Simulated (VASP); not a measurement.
Crystal: SiB5.

```xyz
6
Lattice="3.3040 0.0000 0.0000 0.0000 3.3040 0.0000 0.0000 0.0000 5.8496" Properties=species:S:1:pos:R:3 pbc="T T T"
Si    1.6520    1.6520    2.9248
B     0.0000    0.0000    1.6581
B     0.0000    0.0000    4.1915
B     0.0000    1.6520    2.9248
B     1.6520    0.0000    2.9248
B     1.6520    1.6520    0.0000
```

The cell was generated, and may not be a known phase.

| Property | Result |
| --- | --- |
| Program | VASP 6.6.1 |
| Task | relaxation of cell and atoms |
| Functional | PBE |
| Potentials or basis | VASP PAW PBE potentials, release 64 (Si, B) |
| Cutoff | 500 eV |
| k mesh | 5 × 5 × 3 |
| Occupations | gaussian, width 0.2 eV |
| Spin | no spin polarisation |

At the start: pressure 38.7 GPa; volume 10.64 Å³/atom.

Task: How do energy, volume and symmetry change on relaxing?

Result: Over 22 steps the energy falls by 1466.8 meV/atom and the volume is 10.06 Å³/atom (-5.5 %); space group P4/mmm (No. 123, to 0.1 Å) before and after.

Step by step:
| step | energy change (eV) | largest force (eV/Å) | pressure (GPa) | volume (Å³) |
| --- | --- | --- | --- | --- |
| 1 | 0.0000 | 0.1803 | 38.72 | 63.86 |
| 2 | -3.6691 | 1.4469 | -11.69 | 89.23 |
| 3 | -3.7401 | 1.2838 | -7.10 | 84.39 |
| 4 | -4.8751 | 1.7247 | -8.10 | 79.28 |
| 5 | -6.4188 | 14.4548 | 15.18 | 61.96 |
| 6 | -5.9095 | 1.4316 | -8.66 | 74.64 |
| 7 | -7.2677 | 0.4057 | -5.53 | 68.50 |
| 8 | -7.6779 | 4.2536 | 0.06 | 65.28 |
| 9 | -7.6708 | 3.3820 | -1.36 | 65.83 |
| 10 | -8.0599 | 5.2491 | 2.45 | 62.97 |
| 11 | -8.0503 | 6.4666 | 6.81 | 61.16 |
| 12 | -8.3093 | 4.6386 | 6.79 | 60.37 |
| 13 | -8.3844 | 3.2131 | 7.82 | 59.64 |
| 14 | -8.5552 | 2.2829 | 4.69 | 60.26 |
| 15 | -8.7683 | 0.5824 | -2.74 | 62.09 |
| 16 | -8.7690 | 0.5261 | -3.04 | 62.18 |
| 17 | -8.7790 | 0.4479 | -2.48 | 61.83 |
| 18 | -8.7975 | 0.1995 | -0.69 | 60.81 |
| 19 | -8.7767 | 0.3882 | 3.52 | 58.80 |
| 20 | -8.7998 | 0.0806 | 0.22 | 60.34 |
| 21 | -8.7999 | 0.0700 | 0.29 | 60.30 |
| 22 | -8.8008 | 0.0190 | 0.08 | 60.34 |

Final structure:
```yaml
crystal:
  lattice:
    - [4.07461, 0.00000, 0.00000]
    - [0.00000, 4.07461, 0.00000]
    - [0.00000, 0.00000, 3.63457]
  atoms:
    - { symbol: Si, position: [0.50000, 0.50000, 0.50000] }
    - { symbol: B, position: [0.00000, 0.00000, 0.25922] }
    - { symbol: B, position: [0.00000, 0.00000, 0.74078] }
    - { symbol: B, position: [0.00000, 0.50000, 0.50000] }
    - { symbol: B, position: [0.50000, 0.00000, 0.50000] }
    - { symbol: B, position: [0.50000, 0.50000, 0.00000] }
```

Caveat: the k points lie up to 0.58 Å⁻¹ apart in the final cell, too coarse for converged energies and pressures of a metal; a cell axis changed by over 15 % at a fixed basis, so the end point is rough; an odd number of electrons without spin polarisation forces a metal; a magnetic or distorted state may lie lower.

Time and hardware: the PBE cell relaxation behind this (6 atoms in its input) took 2.8 min (wall time) on one MPI rank of Intel Xeon (Emerald Rapids). Command: `mpirun -np 1 vasp_std > vasp.out`. The host was shared with other jobs, which can slow a run.
